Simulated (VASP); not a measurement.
# TaI3 (Pm-3m) in VASP: single point with LDA+U

Aim: the single point of TaI3 with LDA+U.

Program: VASP 6.6.1. These are calculated values, not measurements. Logs are shortened: lines on timing, memory, paths and dates and some standing lists are left out, and cuts for length are marked.

### Step 1. The cell of the first run

Symmetry: Pm-3m, No. 221, cubic system. Conventional cell: a = 5.879 Å, b = 5.879 Å, c = 5.879 Å, α = 90.00°, β = 90.00°, γ = 90.00°. Ta (site symmetry m-3m) has 6 I at 2.94 Å within 3.9 Å. Within 3.9 Å of I (site symmetry 4/mmm) lie 2 Ta at 2.94 Å.

### Step 2. Single point, LDA+U, collinear spin

Input file INCAR:

```
SYSTEM = TaI3
ALGO     = Normal         ! electronic algorithm
EDIFF    = 1E-6           ! SCF threshold, eV
ENCUT    = 500            ! plane-wave cutoff, eV
GGA      = CA             ! functional
GGA_COMPAT= .False.      
ISIF     = 2              ! what is computed and relaxed
ISMEAR   = 0              ! smearing method
ISPIN    = 2              ! spin polarisation
LASPH    = .True.         ! aspherical terms in the spheres
LCHARG   = .False.        ! write CHGCAR
LDAU     = .True.         ! DFT+U
LDAUJ    = 0.7 0        
LDAUL    = 2 -1           ! shell
LDAUPRINT= 1            
LDAUTYPE = 1            
LDAUU    = 4 0            ! U, eV
LMAXMIX  = 4              ! l up to which the mixer works
LORBIT   = 11             ! projections on sites
LREAL    = .False.        ! projectors in reciprocal space
LWAVE    = .False.        ! write WAVECAR
MAGMOM   = 1.68 -0.08 -0.08 -0.08 ! initial moments
NBANDS   = 28             ! bands
NELM     = 200            ! most SCF steps
PREC     = Accurate       ! precision mode
SIGMA    = 0.05           ! smearing width, eV
```

Input file KPOINTS:

```
k-points
0
Gamma
  3 3 3
  0 0 0
```

Input file POSCAR:

```
TaI3
1.0
    5.8786766200      0.0000000000      0.0000000000
    0.0000000000      5.8786766200      0.0000000000
    0.0000000000      0.0000000000      5.8786766200
Ta I
1 3
Direct
    0.0000000000      0.0000000000      0.0000000000
    0.5000000000      0.0000000000      0.0000000000
    0.0000000000      0.0000000000      0.5000000000
    0.0000000000      0.5000000000      0.0000000000
```

Potentials or basis: VASP PAW LDA potentials, release 64 (Ta_pv, I).

Started as:

```console
$ cat potpaw_LDA.64/Ta_pv/POTCAR potpaw_LDA.64/I/POTCAR > POTCAR
$ mpirun -np 1 vasp_std > vasp.out
```

OUTCAR:

```text
SYSTEM = TaI3
   EDIFF = 1E-6
   ENCUT = 500
   GGA = CA
   ISIF = 2
   ISMEAR = 0
   ISPIN = 2
   LASPH = .True.
   LORBIT = 11
   LREAL = .False.
   NELM = 200
   PREC = Accurate

 ion  position               nearest neighbor table
   1  0.000  0.000  0.000-   2 2.94   3 2.94   4 2.94   3 2.94   4 2.94   2 2.94
   2  0.500  0.000  0.000-   1 2.94   1 2.94
   3  0.000  0.000  0.500-   1 2.94   1 2.94
   4  0.000  0.500  0.000-   1 2.94   1 2.94

  LATTYP: Found a simple cubic cell.
 ALAT       =     5.8786766200

  Lattice vectors:

 A1 = (   5.8786766200,   0.0000000000,   0.0000000000)
 A2 = (   0.0000000000,   5.8786766200,   0.0000000000)
 A3 = (   0.0000000000,   0.0000000000,   5.8786766200)

Analysis of symmetry for initial positions (statically):
=====================================================================
 Subroutine PRICEL returns:
 Original cell was already a primitive cell.

 Routine SETGRP: Setting up the symmetry group for a
 simple cubic supercell.

 Subroutine GETGRP returns: Found 48 space group operations
 (whereof 48 operations were pure point group operations)
 out of a pool of 48 trial point group operations.

The static configuration has the point symmetry O_h .

Analysis of symmetry for dynamics (positions and initial velocities):
=====================================================================
 Subroutine PRICEL returns:
 Original cell was already a primitive cell.

 Routine SETGRP: Setting up the symmetry group for a
 simple cubic supercell.

 Subroutine GETGRP returns: Found 48 space group operations
 (whereof 48 operations were pure point group operations)
 out of a pool of 48 trial point group operations.

The dynamic configuration has the point symmetry O_h .

Analysis of structural, dynamic, and magnetic symmetry:
=====================================================================
 Subroutine PRICEL returns:
 Original cell was already a primitive cell.

 Routine SETGRP: Setting up the symmetry group for a
 simple cubic supercell.

 Subroutine GETGRP returns: Found 48 space group operations
 (whereof 48 operations were pure point group operations)
 out of a pool of 48 trial point group operations.

The overall configuration has the point symmetry O_h .

 Subroutine INISYM returns: Found 48 space group operations
 (whereof 48 operations are pure point group operations),
 and found     1 'primitive' translations

----------------------------------------------------------------------------------------

                                     Primitive cell

  volume of cell :     203.1602

  direct lattice vectors                    reciprocal lattice vectors
     5.878676620  0.000000000  0.000000000     0.170106312  0.000000000  0.000000000
     0.000000000  5.878676620  0.000000000     0.000000000  0.170106312  0.000000000
     0.000000000  0.000000000  5.878676620     0.000000000  0.000000000  0.170106312

  length of vectors
     5.878676620  5.878676620  5.878676620     0.170106312  0.170106312  0.170106312

  position of ions in fractional coordinates (direct lattice)
     0.000000000  0.000000000  0.000000000
     0.500000000  0.000000000  0.000000000
     0.000000000  0.000000000  0.500000000
     0.000000000  0.500000000  0.000000000

  ion indices of the primitive-cell ions
   primitive index   ion index
                 1           1
                 2           2
                 3           3
                 4           4

----------------------------------------------------------------------------------------

 KPOINTS: k-points
[... 62 lines left out ...]
   ISMEAR =     0;   SIGMA  =   0.05  broadening in eV -4-tet -1-fermi 0-gaus
   EFERMI_NEDOS =   21; number of points for ismear=-14 and -15
   IALGO  =     38    algorithm
   IMIX   =      4    mixing-type and parameters
     AMIX     =   0.40;   BMIX     =  1.00
     AMIX_MAG =   1.60;   BMIX_MAG =  1.00
  volume/ion in A,a.u.               =      50.79       342.75
  Fermi-wavevector in a.u.,A,eV,Ry     =   0.884121  1.670747 10.635276  0.781671
  Thomas-Fermi vector in A             =   2.004979
   LORBIT       =     11    0 simple, 1 ext, 2 COOP (PROOUT), +10 PAW based schemes
 LDA+U is selected, type is set to LDAUTYPE =  1
   angular momentum for each species LDAUL =     2   -1
   U (eV)           for each species LDAUU =   4.0  0.0
   J (eV)           for each species LDAUJ =   0.7  0.0
   GGA     = CA    functional components
   LHFCALC =     F    Hartree Fock is set to
   AEXX    =    0.0000 exact exchange contribution
   IVDW    =     0    specifies the selected vdW correction
   LEPSILON=     F    determine dielectric tensor
   LRPA    =     F    only Hartree local field effects (RPA)
 spin polarized calculation
 Gauss-broadening in eV      SIGMA  =   0.05
  energy-cutoff  :      500.00
  volume of cell :      203.16
 maximum number of plane-waves:      5170
 NGX is ok and might be reduce to    48

atom =   1  type =  1  l = 2

 onsite density matrix

spin component  1

  0.2040 -0.0000  0.0000  0.0000  0.0000
 -0.0000  0.2040  0.0000  0.0000  0.0000
  0.0000  0.0000  0.4527 -0.0000  0.0000
  0.0000  0.0000 -0.0000  0.2040 -0.0000
  0.0000  0.0000  0.0000 -0.0000  0.4527

spin component  2

  0.1234  0.0000  0.0000 -0.0000 -0.0000
  0.0000  0.1234 -0.0000 -0.0000  0.0000
  0.0000 -0.0000  0.1089 -0.0000  0.0000
 -0.0000 -0.0000 -0.0000  0.1234  0.0000
 -0.0000  0.0000  0.0000  0.0000  0.1089

 occupancies and eigenvectors

  o =  0.1089  v =  0.0000  0.0000  0.0000  0.0000  0.0000  0.0000  0.0000 -0.0188 -0.0000  0.9998      0.0000  0.0000  0.0000  0.0000  0.0000  0.0000  0.0000  0.0000  0.0000  0.0000
  o =  0.1089  v =  0.0000  0.0000  0.0000  0.0000  0.0000  0.0000  0.0000 -0.9998 -0.0000 -0.0188      0.0000  0.0000  0.0000  0.0000  0.0000  0.0000  0.0000  0.0000  0.0000  0.0000
  o =  0.1234  v =  0.0000  0.0000  0.0000  0.0000  0.0000  1.0000  0.0000  0.0000  0.0000  0.0000      0.0000  0.0000  0.0000  0.0000  0.0000  0.0000  0.0000  0.0000  0.0000  0.0000
  o =  0.1234  v =  0.0000  0.0000  0.0000  0.0000  0.0000  0.0000 -0.1830 -0.0000  0.9831  0.0000      0.0000  0.0000  0.0000  0.0000  0.0000  0.0000  0.0000  0.0000  0.0000  0.0000
  o =  0.1234  v =  0.0000  0.0000  0.0000  0.0000  0.0000  0.0000 -0.9831 -0.0000 -0.1830  0.0000      0.0000  0.0000  0.0000  0.0000  0.0000  0.0000  0.0000  0.0000  0.0000  0.0000
  o =  0.2040  v =  1.0000  0.0000  0.0000  0.0000  0.0000  0.0000  0.0000  0.0000  0.0000  0.0000      0.0000  0.0000  0.0000  0.0000  0.0000  0.0000  0.0000  0.0000  0.0000  0.0000
  o =  0.2040  v =  0.0000  0.5209 -0.0000  0.8536 -0.0000  0.0000  0.0000  0.0000  0.0000  0.0000      0.0000  0.0000  0.0000  0.0000  0.0000  0.0000  0.0000  0.0000  0.0000  0.0000
  o =  0.2040  v =  0.0000  0.8536  0.0000 -0.5209  0.0000  0.0000  0.0000  0.0000  0.0000  0.0000      0.0000  0.0000  0.0000  0.0000  0.0000  0.0000  0.0000  0.0000  0.0000  0.0000
  o =  0.4527  v =  0.0000 -0.0000  1.0000  0.0000  0.0045  0.0000  0.0000  0.0000  0.0000  0.0000      0.0000  0.0000  0.0000  0.0000  0.0000  0.0000  0.0000  0.0000  0.0000  0.0000
  o =  0.4527  v =  0.0000  0.0000 -0.0045 -0.0000  1.0000  0.0000  0.0000  0.0000  0.0000  0.0000      0.0000  0.0000  0.0000  0.0000  0.0000  0.0000  0.0000  0.0000  0.0000  0.0000

 number of electron      32.0000001 magnetization       1.2593519

 Free energy of the ion-electron system (eV)
  ---------------------------------------------------
  ext. energy  EPLUGINS =         0.00000000
  ---------------------------------------------------
  free energy    TOTEN  =       -15.14459145 eV

  energy without entropy =      -15.13118724  energy(sigma->0) =      -15.13788935

 E-fermi :   1.7248     XC(G=0):  -7.3077

 val. band max:        1.3990027181   @ k =   0.0000   0.0000   0.0000
 cond. band min:       1.7409272540   @ k =   0.3333   0.3333   0.0000
 fundamental gap:      0.3419245359
 Fermi energy:         1.7247922846

 spin component 1

 k-point     1 :       0.0000    0.0000    0.0000
  band No.  band energies     occupation
      1     -35.2128      1.00000
      2     -35.2128      1.00000
      3     -35.2128      1.00000
      4     -12.1150      1.00000
      5     -11.4460      1.00000
      6     -11.4460      1.00000
[... 113 lines left out ...]
     27       8.1903      0.00000
     28       8.3624      0.00000
 Fermi energy:         1.7247922846

 spin component 2

 k-point     1 :       0.0000    0.0000    0.0000
  band No.  band energies     occupation
      1     -34.6729      1.00000
      2     -34.6729      1.00000
      3     -34.6729      1.00000
      4     -12.0857      1.00000
      5     -11.4086      1.00000
      6     -11.4086      1.00000
[... 113 lines left out ...]
     27       8.2645      0.00000
     28       8.4859      0.00000

------------------------ aborting loop because EDIFF is reached ----------------------------------------

  FORCE on cell =-STRESS in cart. coord.  units (eV):
  Direction    XX          YY          ZZ          XY          YZ          ZX
  --------------------------------------------------------------------------------------
  -------------------------------------------------------------------------------------
  Total       -5.0258187     -5.0258187     -5.0258187     -0.0000000     -0.0000000      0.0000000
  in kB      -39.6349842    -39.6349842    -39.6349842     -0.0000000     -0.0000000      0.0000000
  external PRESSURE =     -39.6349842 kB  Pullay stress =       0.0000000 kB

 VOLUME and BASIS-vectors are now :
 -----------------------------------------------------------------------------
  energy-cutoff  :      500.00
  volume of cell :      203.16
      direct lattice vectors                 reciprocal lattice vectors
     5.878676620  0.000000000  0.000000000     0.170106312  0.000000000  0.000000000
     0.000000000  5.878676620  0.000000000     0.000000000  0.170106312  0.000000000
     0.000000000  0.000000000  5.878676620     0.000000000  0.000000000  0.170106312

 POSITION                                       TOTAL-FORCE (eV/Angst)
 -----------------------------------------------------------------------------------
      0.00000      0.00000      0.00000         0.000000      0.000000      0.000000
      2.93934      0.00000      0.00000         0.000000      0.000000      0.000000
      0.00000      0.00000      2.93934         0.000000      0.000000      0.000000
      0.00000      2.93934      0.00000         0.000000      0.000000      0.000000
 -----------------------------------------------------------------------------------
    total drift:                                0.000000     -0.000000      0.000000

  FREE ENERGIE OF THE ION-ELECTRON SYSTEM (eV)
  ---------------------------------------------------
  free  energy   TOTEN  =       -15.1445914548 eV

  energy  without entropy=      -15.1311872361  energy(sigma->0) =      -15.13788935

 total charge

# of ion       s       p       d       tot
------------------------------------------
    1        0.315   6.050   2.074   8.440
    2        1.516   2.738   0.028   4.282
    3        1.516   2.738   0.028   4.282
    4        1.516   2.738   0.028   4.282
--------------------------------------------------
tot          4.864  14.263   2.160  21.286

 magnetization (x)

# of ion       s       p       d       tot
------------------------------------------
    1        0.074   0.004   0.918   0.996
    2        0.012  -0.039   0.013  -0.014
    3        0.012  -0.039   0.013  -0.014
    4        0.012  -0.039   0.013  -0.014
--------------------------------------------------
tot          0.110  -0.113   0.956   0.953
```

Run time: 48 s. Hardware: 1 thread of Intel Xeon 8481C, shared host; peak memory 0.28 GiB.

Results:

```
Free energy                                           : -15.1446 eV
Pressure                                              : -4.0 GPa
Net moment                                            : 1.26 μB per cell
Site moments                                          : Ta +1.00; I -0.01 μB
Valence electrons inside the program's atomic spheres : Ta 8.44; I 4.28
```

Eigenvalues of the final occupation matrices:
```
    site  spin  trace               eigenvalues
site 1 d     1   1.52  0.20 0.20 0.20 0.45 0.45
site 1 d     2   0.59  0.11 0.11 0.12 0.12 0.12
```

Caveat: the cell stands under tension; spin-orbit coupling is left out, which moves the levels of the heavy elements.
